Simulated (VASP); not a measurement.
A run of VASP 6.6.1 is set up as follows.

The input INCAR:

```
SYSTEM = WSe2
ALGO     = Normal         ! electronic algorithm
DIPOL    = 0.5 0.5 0.500
EDIFF    = 1E-6           ! SCF threshold, eV
ENCUT    = 400            ! plane-wave cutoff, eV
GGA      = PE             ! functional
GGA_COMPAT= .False.      
IDIPOL   = 3            
ISIF     = 2              ! what is computed and relaxed
ISMEAR   = 0              ! smearing method
LASPH    = .True.         ! aspherical terms in the spheres
LCHARG   = .False.        ! write CHGCAR
LDIPOL   = .True.       
LREAL    = .False.        ! projectors in reciprocal space
LWAVE    = .False.        ! write WAVECAR
NBANDS   = 20             ! bands
NELM     = 120            ! most SCF steps
NELMDL   = -8           
PREC     = Accurate       ! precision mode
SIGMA    = 0.02           ! smearing width, eV
```

The input KPOINTS:

```
k-points
0
Gamma
  9 9 1
  0 0 0
```

Contents of POSCAR:

```
WSe2
1.0
    3.3201999820      0.0000000000      0.0000000000
   -1.6600999910      2.8753775300      0.0000000000
    0.0000000000      0.0000000000     26.7129064360
Se W
2 1
Direct
    0.3333333333      0.6666666667      0.4371754394
    0.3333333333      0.6666666667      0.5628245606
    0.6666666667      0.3333333333      0.5000000000
```

Potentials or basis: VASP PAW PBE potentials, release 64 (Se, W_sv).

Launch:

```console
$ cat potpaw_PBE.64/Se/POTCAR potpaw_PBE.64/W_sv/POTCAR > POTCAR
$ mpirun -np 1 vasp_std > vasp.out
```

Task: What does it give for the largest force?

Result: 0.046 eV/Å.

Task: Predict the band gap on the k mesh.

Result: 1.55 eV.

Forces on the atoms (eV/Å):
```
Se   0.000  0.000 -0.046
Se   0.000  0.000  0.046
W    0.000  0.000  0.000
```

Caveat: spin-orbit coupling is left out, which moves the levels of the heavy elements.

Time and hardware: the PBE single point behind this (3 atoms in its input) took 1.9 min of wall time on one MPI rank of Intel Xeon 8481C. The host was shared with other jobs.
